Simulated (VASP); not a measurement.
# Co (Pm-3m) in VASP: notebook

The runs below take Co through single point, with RPBE.

Program: VASP 6.6.1. These are calculated values, not measurements. Logs are shortened: lines on timing, memory, paths and dates and some standing lists are left out, and cuts for length are marked.

## (1) The cell of the first run

The structure is cubic, space group Pm-3m (No. 221). The conventional cell has a = 2.210 Å, b = 2.210 Å, c = 2.210 Å, α = 90.00°, β = 90.00°, γ = 90.00°. Within 2.9 Å of Co (site symmetry m-3m) lie 6 Co at 2.21 Å.

## (2) Single point, RPBE (volume scaled by 0.88)

INCAR

```
SYSTEM = Co
PREC = Accurate
ENCUT = 600
EDIFF = 1E-6
ISMEAR = -1
SIGMA = 0.1
LREAL = .False.
LASPH = .True.
NELM = 120
ALGO = Normal
ISIF = 2
LWAVE = .False.
LCHARG = .False.
GGA = RP
NBANDS = 10
GGA_COMPAT = .False.
```

KPOINTS

```
Automatic mesh
0
Gamma
  15 15 15
  0 0 0
```

POSCAR

```
Co
1.0
    2.2095847649      0.0000000000      0.0000000000
    0.0000000000      2.2095847649      0.0000000000
    0.0000000000      0.0000000000      2.2095847649
Co
1
Direct
    0.0000000000      0.0000000000      0.0000000000
```

Potentials or basis: VASP PAW PBE potentials, release 64 (Co).

Command:

```
cat potpaw_PBE.64/Co/POTCAR > POTCAR
mpirun -np 1 vasp_std > vasp.out
```

OUTCAR:

```text
SYSTEM = Co
   PREC = Accurate
   ENCUT = 600
   EDIFF = 1E-6
   ISMEAR = -1
   LREAL = .False.
   LASPH = .True.
   NELM = 120
   ISIF = 2
   GGA = RP

 ion  position               nearest neighbor table
   1  0.000  0.000  0.000-

  LATTYP: Found a simple cubic cell.
 ALAT       =     2.2095847649

  Lattice vectors:

 A1 = (   2.2095847649,   0.0000000000,   0.0000000000)
 A2 = (   0.0000000000,   2.2095847649,   0.0000000000)
 A3 = (   0.0000000000,   0.0000000000,   2.2095847649)

Analysis of symmetry for initial positions (statically):
=====================================================================
 Subroutine PRICEL returns:
 Original cell was already a primitive cell.

 Routine SETGRP: Setting up the symmetry group for a
 simple cubic supercell.

 Subroutine GETGRP returns: Found 48 space group operations
 (whereof 48 operations were pure point group operations)
 out of a pool of 48 trial point group operations.

The static configuration has the point symmetry O_h .

Analysis of symmetry for dynamics (positions and initial velocities):
=====================================================================
 Subroutine PRICEL returns:
 Original cell was already a primitive cell.

 Routine SETGRP: Setting up the symmetry group for a
 simple cubic supercell.

 Subroutine GETGRP returns: Found 48 space group operations
 (whereof 48 operations were pure point group operations)
 out of a pool of 48 trial point group operations.

The dynamic configuration has the point symmetry O_h .

 Subroutine INISYM returns: Found 48 space group operations
 (whereof 48 operations are pure point group operations),
 and found     1 'primitive' translations

----------------------------------------------------------------------------------------

                                     Primitive cell

  volume of cell :      10.7878

  direct lattice vectors                    reciprocal lattice vectors
     2.209584765  0.000000000  0.000000000     0.452573721  0.000000000  0.000000000
     0.000000000  2.209584765  0.000000000     0.000000000  0.452573721  0.000000000
     0.000000000  0.000000000  2.209584765     0.000000000  0.000000000  0.452573721

  length of vectors
     2.209584765  2.209584765  2.209584765     0.452573721  0.452573721  0.452573721

  position of ions in fractional coordinates (direct lattice)
     0.000000000  0.000000000  0.000000000

  ion indices of the primitive-cell ions
   primitive index   ion index
                 1           1

----------------------------------------------------------------------------------------

 KPOINTS: Automatic mesh

Automatic generation of k-mesh.
 Grid dimensions read from file:
 generate k-points for:   15   15   15

 Generating k-lattice:

  Cartesian coordinates                     Fractional coordinates (reciprocal lattice)
     0.030171581  0.000000000  0.000000000     0.066666667  0.000000000  0.000000000
     0.000000000  0.030171581  0.000000000     0.000000000  0.066666667  0.000000000
     0.000000000  0.000000000  0.030171581     0.000000000  0.000000000  0.066666667

  Length of vectors
     0.030171581  0.030171581  0.030171581

  Shift w.r.t. Gamma in fractional coordinates (k-lattice)
     0.000000000  0.000000000  0.000000000

 Subroutine IBZKPT returns following result:
 ===========================================

 Found    120 irreducible k-points:

 Following reciprocal coordinates:
            Coordinates               Weight
  0.000000  0.000000  0.000000      1.000000
  0.066667  0.000000  0.000000      6.000000
  0.133333  0.000000  0.000000      6.000000
  0.200000  0.000000  0.000000      6.000000
  0.266667  0.000000  0.000000      6.000000
  0.333333  0.000000  0.000000      6.000000
[... 16 lines left out ...]
  0.266667  0.200000  0.000000     24.000000
  0.333333  0.200000  0.000000     24.000000
 [... further k-points ...]
   k-points           NKPTS =    120   k-points in BZ     NKDIM =    120   number of bands    NBANDS=     10
   number of dos      NEDOS =    301   number of ions     NIONS =      1
   total plane-waves  NPLWV =   5832
   dimension x,y,z NGX =    18 NGY =   18 NGZ =   18
   dimension x,y,z NGXF=    36 NGYF=   36 NGZF=   36
   ions per type =               1
   NGX,Y,Z   is equivalent  to a cutoff of  13.54, 13.54, 13.54 a.u.
   NGXF,Y,Z  is equivalent  to a cutoff of  27.09, 27.09, 27.09 a.u.
 SYSTEM =  Co
   PREC   = accura    normal or accurate (medium, high low for compatibility)
   ISTART =      0    job   : 0-new  1-cont  2-samecut
   ICHARG =      2    charge: 1-file 2-atom 10-const
   ISPIN  =      1    spin polarized calculation?
   LNONCOLLINEAR =      F non collinear calculations
   LSORBIT =      F    spin-orbit coupling
   LASPH  =      T    aspherical Exc in radial PAW
   ENCUT  =  600.0 eV  44.10 Ry    6.64 a.u.   4.41  4.41  4.41*2*pi/ulx,y,z
   NELM   =    120;   NELMIN=  2; NELMDL= -5     # of ELM steps
   EDIFF  = 0.1E-05   stopping-criterion for ELM
   LREAL  =      F    real-space projection
   EDIFFG = 0.1E-04   stopping-criterion for IOM
   NSW    =      0    number of steps for IOM
   IBRION =     -1    ionic relax: 0-MD 1-quasi-New 2-CG
   NFREE  =      0    steps in history (QN), initial steepest desc. (CG)
   ISIF   =      2    stress and relaxation
   ISYM   =      2    0-nonsym 1-usesym 2-fastsym
   POTIM  = 0.5000    time-step for ionic-motion
   TEBEG  =    0.0;   TEEND  =   0.0 temperature during run
   PSTRESS=    0.0 pullay stress
   NELECT =       9.0000    total number of electrons
   NUPDOWN=      -1.0000    fix difference up-down
   EMIN   =  10.00;   EMAX   =-10.00  energy-range for DOS
   EFERMI =   0.00;   METHOD = LEGACY
   ISMEAR =    -1;   SIGMA  =   0.10  broadening in eV -4-tet -1-fermi 0-gaus
   EFERMI_NEDOS =   21; number of points for ismear=-14 and -15
   IALGO  =     38    algorithm
   IMIX   =      4    mixing-type and parameters
     AMIX     =   0.40;   BMIX     =  1.00
     AMIX_MAG =   1.60;   BMIX_MAG =  1.00
  volume/ion in A,a.u.               =      10.79        72.80
  Fermi-wavevector in a.u.,A,eV,Ry     =   1.541150  2.912352 32.315800  2.375144
  Thomas-Fermi vector in A             =   2.647137
   LORBIT       =      0    0 simple, 1 ext, 2 COOP (PROOUT), +10 PAW based schemes
   GGA     = RP    functional components
[... 43 lines left out ...]
  band No.  band energies     occupation
      1       1.8437      2.00000
      2       6.4607      2.00000
      3       6.5189      2.00000
      4      11.0200      0.01605
      5      11.0200      0.01605
      6      11.0994      0.00728
      7      30.3224      0.00000
      8      32.3167      0.00000
      9      32.3167      0.00000
     10      36.3741      0.00000

 k-point     3 :       0.1333    0.0000    0.0000
  band No.  band energies     occupation
      1       2.2822      2.00000
      2       6.5342      2.00000
      3       6.7629      2.00000
      4      10.8161      0.11698
      5      10.8161      0.11698
      6      11.1159      0.00618
      7      27.3777      0.00000
      8      32.9365      0.00000
      9      32.9365      0.00000
     10      36.3170      0.00000

 k-point     4 :       0.2000    0.0000    0.0000
  band No.  band energies     occupation
      1       2.9749      2.00000
      2       6.6440      2.00000
      3       7.1426      2.00000
      4      10.5265      1.05885
      5      10.5265      1.05885
      6      11.1402      0.00485
      7      24.4314      0.00000
      8      33.9226      0.00000
      9      33.9226      0.00000
     10      36.2232      0.00000

 k-point     5 :       0.2667    0.0000    0.0000
  band No.  band energies     occupation
      1       3.8592      2.00000
      2       6.7725      2.00000
      3       7.6197      2.00000
      4      10.2081      1.92899
      5      10.2081      1.92899
      6      11.1683      0.00367
      7      21.6967      0.00000
      8      35.2210      0.00000
      9      35.2210      0.00000
     10      36.0992      0.00000

 k-point     6 :       0.3333    0.0000    0.0000
  band No.  band energies     occupation
      1       4.8285      2.00000
      2       6.8980      2.00000
      3       8.1465      2.00000
      4       9.9162      1.99603
      5       9.9162      1.99603
      6      11.1952      0.00280
      7      19.2855      0.00000
      8      35.9614      0.00000
      9      36.7770      0.00000
     10      36.7770      0.00000

 k-point     7 :       0.4000    0.0000    0.0000
  band No.  band energies     occupation
      1       5.7041      2.00000
      2       6.9978      2.00000
      3       8.6655      2.00000
      4       9.6960      1.99956
      5       9.6960      1.99956
      6      11.2163      0.00227
      7      17.3518      0.00000
      8      35.8388      0.00000
      9      38.5329      0.00000
     10      38.5329      0.00000

 k-point     8 :       0.4667    0.0000    0.0000
  band No.  band energies     occupation
      1       6.2379      2.00000
      2       7.0531      2.00000
      3       9.0472      2.00000
      4       9.5781      1.99986
      5       9.5781      1.99986
      6      11.2278      0.00202
      7      16.1918      0.00000
      8      35.7655      0.00000
      9      39.4059      0.00000
     10      40.3426      0.00000

 k-point     9 :       0.0667    0.0667    0.0000
  band No.  band energies     occupation
      1       1.9926      2.00000
      2       6.5153      2.00000
      3       6.5748      2.00000
      4      10.9452      0.03359
      5      11.0130      0.01720
      6      11.0395      0.01322
      7      30.2856      0.00000
      8      30.7233      0.00000
      9      32.5274      0.00000
     10      36.9620      0.00000
[... 118 lines left out ...]
 k-point    19 :       0.3333    0.1333    0.0000
  band No.  band energies     occupation
      1       5.2548      2.00000
      2       7.1514      2.00000
      3       8.0742      2.00000
      4       9.9605      1.99382
      5      10.0745      1.98082
      6      10.9491      0.03234
      7      19.7001      0.00000
      8      30.8196      0.00000
      9      37.5191      0.00000
     10      37.6233      0.00000

 k-point    20 :       0.4000    0.1333    0.0000
  band No.  band energies     occupation
      1       6.0872      2.00000
      2       7.2736      2.00000
      3       8.0326      2.00000
      4       9.7452      1.99928
      5      10.5587      0.89800
      6      10.9747      0.02511
      7      17.6281      0.00000
      8      31.9587      0.00000
      9      37.3565      0.00000
     10      38.7901      0.00000

 k-point    21 :       0.4667    0.1333    0.0000
  band No.  band energies     occupation
      1       6.6544      2.00000
      2       7.4096      2.00000
      3       7.7680      2.00000
      4       9.6298      1.99977
      5      10.9889      0.02184
      6      11.1548      0.00419
      7      16.2772      0.00000
      8      32.9027      0.00000
      9      36.6081      0.00000
     10      38.2823      0.00000

 k-point    22 :       0.2000    0.2000    0.0000
  band No.  band energies     occupation
      1       4.1310      2.00000
      2       7.0528      2.00000
      3       7.6729      2.00000
      4      10.0219      1.98862
      5      10.5335      1.02380
      6      10.6661      0.43571
      7      24.7902      0.00000
      8      26.6920      0.00000
      9      35.6557      0.00000
     10      37.7872      0.00000

 k-point    23 :       0.2667    0.2000    0.0000
  band No.  band energies     occupation
      1       4.8739      2.00000
      2       7.1852      2.00000
      3       8.0899      2.00000
      4       9.9222      1.99579
      5      10.2818      1.85708
      6      10.6562      0.47021
      7      22.5885      0.00000
      8      27.0259      0.00000
      9      36.8956      0.00000
     10      37.9151      0.00000

 k-point    24 :       0.3333    0.2000    0.0000
  band No.  band energies     occupation
      1       5.6341      2.00000
      2       7.2686      2.00000
      3       8.3132      2.00000
      4      10.0085      1.99004
      5      10.2841      1.85397
      6      10.6905      0.35819
      7      20.1285      0.00000
      8      28.0521      0.00000
      9      37.1738      0.00000
     10      38.3872      0.00000

 [... further k-points ...]
[... 5 lines left out ...]
  --------------------------------------------------------------------------------------
  -------------------------------------------------------------------------------------
  Total        1.8291691      1.8291691      1.8291691     -0.0000000      0.0000000      0.0000000
  in kB      271.6642232    271.6642232    271.6642232     -0.0000000      0.0000000      0.0000000
  external PRESSURE =     271.6642232 kB  Pullay stress =       0.0000000 kB

 VOLUME and BASIS-vectors are now :
 -----------------------------------------------------------------------------
  energy-cutoff  :      600.00
  volume of cell :       10.79
      direct lattice vectors                 reciprocal lattice vectors
     2.209584765  0.000000000  0.000000000     0.452573721  0.000000000  0.000000000
     0.000000000  2.209584765  0.000000000     0.000000000  0.452573721  0.000000000
     0.000000000  0.000000000  2.209584765     0.000000000  0.000000000  0.452573721

 POSITION                                       TOTAL-FORCE (eV/Angst)
 -----------------------------------------------------------------------------------
      0.00000      0.00000      0.00000         0.000000      0.000000      0.000000
 -----------------------------------------------------------------------------------
    total drift:                                0.000000      0.000000      0.000000

  FREE ENERGIE OF THE ION-ELECTRON SYSTEM (eV)
  ---------------------------------------------------
  free  energy   TOTEN  =        -5.4097277720 eV

  energy  without entropy=       -5.3263395709  energy(sigma->0) =       -5.36803367
```

Run time: 10 s. Hardware: 1 thread of Intel Xeon 6975P-C, shared host; peak memory 0.13 GiB.

What came out:

| Property | Result |
| --- | --- |
| Free energy | -5.4097 eV |
| Pressure | 27.2 GPa |

Caveat: the cell differs from its parent crystal (volume scaled by 0.88); the PAW data sets were made with another functional, which shifts forces and pressure a little; the run has no spin polarisation.

## (3) Single point, RPBE (volume scaled by 0.92)

INCAR

```
SYSTEM = Co
ALGO = Normal
EDIFF = 1E-6
ENCUT = 600
GGA = RP
GGA_COMPAT = .FALSE.
ISIF = 2
ISMEAR = -1
LASPH = .TRUE.
LCHARG = .FALSE.
LREAL = .FALSE.
LWAVE = .FALSE.
NBANDS = 10
NELM = 120
PREC = Accurate
SIGMA = 0.1
```

KPOINTS

```
k-points
0
G
  15 15 15
  0 0 0
```

POSCAR

```
Co
1.0
    2.2425685048      0.0000000000      0.0000000000
    0.0000000000      2.2425685048      0.0000000000
    0.0000000000      0.0000000000      2.2425685048
Co
1
Direct
    0.0000000000      0.0000000000      0.0000000000
```

Potentials or basis: VASP PAW PBE potentials, release 64 (Co).

Command:

```
cat potpaw_PBE.64/Co/POTCAR > POTCAR
mpirun -np 1 vasp_std > vasp.out
```

It took 8.9 s on 1 thread of Intel Xeon 6975P-C, shared host; peak memory 0.13 GiB.

It converged, with:

| Property | Result |
| --- | --- |
| Free energy | -5.4748 eV |
| Pressure | 15.7 GPa |

Levels at points of the mesh, in eV from the Fermi level:
```csv
k point,band 1,band 2,band 3,band 4,band 5,band 6,band 7,band 8,band 9,band 10
"(0.00, 0.00, 0.00)",-8.55,-3.86,-3.86,0.52,0.52,0.52,21.00,21.00,21.00,25.14
```

Caveat: the cell differs from its parent crystal (volume scaled by 0.92); the PAW data sets were made with another functional, which shifts forces and pressure a little; the run has no spin polarisation. Spin polarisation is off, so any magnetic state and its effect on volume and gap are missing.

## (4) Single point, RPBE (volume scaled by 0.96)

INCAR

```
PREC = Accurate
ENCUT = 600
EDIFF = 1E-6
ISMEAR = -1
SIGMA = 0.1
LREAL = F
LASPH = T
NELM = 120
ALGO = Normal
ISIF = 2
LWAVE = F
LCHARG = F
GGA = RP
NBANDS = 10
GGA_COMPAT = F
```

KPOINTS

```
Automatic mesh
0
Gamma
  15 15 15
```

POSCAR

```
Co
1.0
    2.2746095266      0.0000000000      0.0000000000
    0.0000000000      2.2746095266      0.0000000000
    0.0000000000      0.0000000000      2.2746095266
Co
1
Direct
    0.0000000000      0.0000000000      0.0000000000
```

Command:

```
cat potpaw_PBE.64/Co/POTCAR > POTCAR
mpirun -np 1 vasp_std > vasp.out
```

Run time: 8.4 s. Hardware: 1 thread of Intel Xeon 6975P-C, shared host; peak memory 0.13 GiB.

It converged, with:

- Free energy: -5.5087 eV
- Pressure: 6.6 GPa

Levels at points of the mesh, in eV from the Fermi level:
```tsv
k point	band 1	band 2	band 3	band 4	band 5	band 6	band 7	band 8	band 9	band 10
(0.00, 0.00, 0.00)	-8.27	-3.63	-3.63	0.49	0.49	0.49	20.47	20.47	20.47	24.48
```

Caveat: the cell differs from its parent crystal (volume scaled by 0.96); the PAW data sets were made with another functional, which shifts forces and pressure a little; the run has no spin polarisation.

## (5) Single point, RPBE

This run uses another cell than the first one, of 12.26 Å³/atom, 1.136 times its volume.

INCAR

```
SYSTEM = Co
PREC = Accurate
ENCUT = 600
EDIFF = 1E-6
ISMEAR = -1
SIGMA = 0.1
LREAL = .FALSE.
LASPH = .TRUE.
NELM = 120
ALGO = Normal
ISIF = 2
LWAVE = .FALSE.
LCHARG = .TRUE.
GGA = RP
LELF = .TRUE.
LVHAR = .TRUE.
NBANDS = 10
GGA_COMPAT = .FALSE.
```

KPOINTS

```
Automatic mesh
0
G
  14 14 14
  0 0 0
```

POSCAR

```
Co
1.0
    2.3057724336      0.0000000000      0.0000000000
    0.0000000000      2.3057724336      0.0000000000
    0.0000000000      0.0000000000      2.3057724336
Co
1
Direct
    0.0000000000      0.0000000000      0.0000000000
```

Command:

```
cat potpaw_PBE.64/Co/POTCAR > POTCAR
mpirun -np 1 vasp_std > vasp.out
```

It took 8.5 s on 1 thread of Intel Xeon 6975P-C, shared host; peak memory 0.13 GiB.

It converged, with:

- Free energy: -5.5198 eV
- Pressure: -0.7 GPa

Levels at points of the mesh, in eV from the Fermi level:
| k point | band 2 | band 3 | band 4 | band 5 | band 6 | band 7 |
| --- | --- | --- | --- | --- | --- | --- |
| (0.00, 0.00, 0.00) | -3.43 | -3.43 | 0.45 | 0.45 | 0.45 | 19.96 |
| (0.50, 0.00, 0.00) | -2.91 | -1.09 | -0.80 | -0.80 | 0.56 | 4.68 |
| (0.50, 0.50, 0.00) | -2.48 | -0.54 | -0.54 | 1.31 | 5.49 | 5.49 |
| (0.50, 0.50, 0.50) | -3.09 | -3.09 | 1.38 | 1.38 | 12.58 | 12.58 |

Caveat: the PAW data sets were made with another functional, which shifts forces and pressure a little; the run has no spin polarisation.

## (6) Single point, RPBE

This run uses another cell than the first one, of 12.26 Å³/atom, 1.136 times its volume.

INCAR

```
SYSTEM = Co
PREC = Accurate ; ENCUT = 600
EDIFF = 1E-6 ; ISMEAR = -1
SIGMA = 0.1 ; LREAL = .FALSE.
LASPH = .TRUE. ; NELM = 120
ALGO = Normal ; ISIF = 2
LWAVE = .FALSE. ; LCHARG = .FALSE.
GGA = RP ; NBANDS = 10
GGA_COMPAT = .FALSE.
```

KPOINTS

```
regular mesh
0
G
  15 15 15
  0 0 0
```

POSCAR is that of step 5.

Potentials or basis: VASP PAW PBE potentials, release 64 (Co).

Command:

```
cat potpaw_PBE.64/Co/POTCAR > POTCAR
mpirun -np 1 vasp_std > vasp.out
```

It took 9.3 s on 1 thread of Intel Xeon 6975P-C, shared host; peak memory 0.13 GiB.

It converged, with:

| Item | Value |
| --- | --- |
| Free energy | -5.5177 eV |
| Pressure | -0.6 GPa |

Levels at points of the mesh, in eV from the Fermi level:
```csv
k point,band 3,band 4,band 5,band 6,band 7,band 8
"(0.00, 0.00, 0.00)",-3.43,0.46,0.46,0.46,19.97,19.97
```

Caveat: the PAW data sets were made with another functional, which shifts forces and pressure a little; the run has no spin polarisation. Spin polarisation is off, so any magnetic state and its effect on volume and gap are missing.

## (7) Summary

| cell | k mesh | gap on the mesh (eV) | pressure (GPa) |
| --- | --- | --- | --- |
| a = 2.210 Å, 1 atom | 15 × 15 × 15 | none | 27.2 |
| a = 2.243 Å, 1 atom | 15 × 15 × 15 | none | 15.7 |
| a = 2.275 Å, 1 atom | 15 × 15 × 15 | none | 6.6 |
| a = 2.306 Å, 1 atom | 14 × 14 × 14 | none | -0.7 |
| a = 2.306 Å, 1 atom | 15 × 15 × 15 | none | -0.6 |

Alike in all rows: task single point; level RPBE; potentials or basis VASP PAW PBE potentials, release 64 (Co); no spin polarisation; cutoff (eV) 600; smearing fermi-dirac 0.1 eV.

Caveats: the PAW data sets were made with another functional, which shifts forces and pressure a little; the run has no spin polarisation.

Total energies depend on the potentials used, so only differences within one code and one set of settings carry meaning.
